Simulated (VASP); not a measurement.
A run of VASP 6.6.1 is set up as follows.

The input INCAR:

```
PREC = Accurate
ENCUT = 600
EDIFF = 1E-6
ISMEAR = 0
SIGMA = 0.15
LREAL = F
LASPH = T
NELM = 200
ALGO = Normal
ISIF = 2
LWAVE = F
LCHARG = F
ISPIN = 2
MAGMOM = 3
LORBIT = 11
LMAXMIX = 6
GGA = PS
NBANDS = 21
GGA_COMPAT = F
```

Contents of KPOINTS:

```
Automatic mesh
0
Gamma
  4 4 4
```

POSCAR

```
Er
1.0
   -1.9779380000      1.9779380000      1.9779380000
    1.9779380000     -1.9779380000      1.9779380000
    1.9779380000      1.9779380000     -1.9779380000
Er
1
Direct
    0.0000000000      0.0000000000      0.0000000000
```

Potentials or basis: VASP PAW PBE potentials, release 64 (Er).

The run is started by

```bash
$ cat potpaw_PBE.64/Er/POTCAR > POTCAR
$ mpirun -np 1 vasp_std > vasp.out
```

(1) What does it give for the site moments?

(2) Predict the pressure.

(3) Estimate the net moment.

Answers

(1) Er +2.37 μB.

(2) 1.1 GPa.

(3) 2.30 μB per cell.

Caveat: the k points lie up to 0.56 Å⁻¹ apart; the magnetic or orbital state may not be the lowest; the PAW data sets were made with another functional, which shifts forces and pressure a little.

Timing: the PBEsol single point behind this needed 37 s on one MPI rank of Intel Xeon 8481C. The host was shared with other jobs, which can slow a run.
